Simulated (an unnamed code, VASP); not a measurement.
## One calculation of SiC, two programs

```xyz
4
Lattice="3.0754 0.0000 0.0000 -1.5377 2.6633 0.0000 0.0000 0.0000 5.0481" Properties=species:S:1:pos:R:3 pbc="T T T"
Si    0.0000    1.7756   -0.0021
Si    1.5377    0.8878    2.5220
C     0.0000    1.7756    1.8951
C     1.5377    0.8878    4.4192
```

Alike in both runs: task single point; functional HSE06; k mesh 6 × 6 × 4; no spin polarisation.

```csv
,VASP,unnamed code
version,VASP 6.6.1,unnamed code
potentials or method,"VASP PAW PBE potentials, release 64 (Si, C)","plane waves, PAW"
plane-wave cutoff (eV),520,420
occupations,"gaussian, width 0.01 eV",fixed
valence electrons in the cell,16,16
```

|  | VASP | unnamed code | unnamed code less VASP |
| --- | --- | --- | --- |
| gap on the k mesh at the Fermi level (eV) | 3.16 | 3.16 | -0.002 |
| pressure (GPa) | -1.6 | -1.2 | +0.38 |
| traceless stress, the component that is largest in VASP (GPa) | -0.30 | -0.34 | -0.039 |
| rms of the force components (eV/Å) | 0.010 | 0.011 | +0.0004 |

Atom by atom the forces differ by 0.000 eV/Å (rms over components). The unnamed code's warnings: stress exchange threshold loose, stress scf threshold loose.

How long it took:

- unnamed code: 21 s of wall time on 1 NVIDIA H100 GPU, with 2 threads of an AMD EPYC 7R13 (Zen 3).

Each time is that of a single run on a shared host, so it is rough. A time includes anything else that the run computed. The unnamed code was a development build.
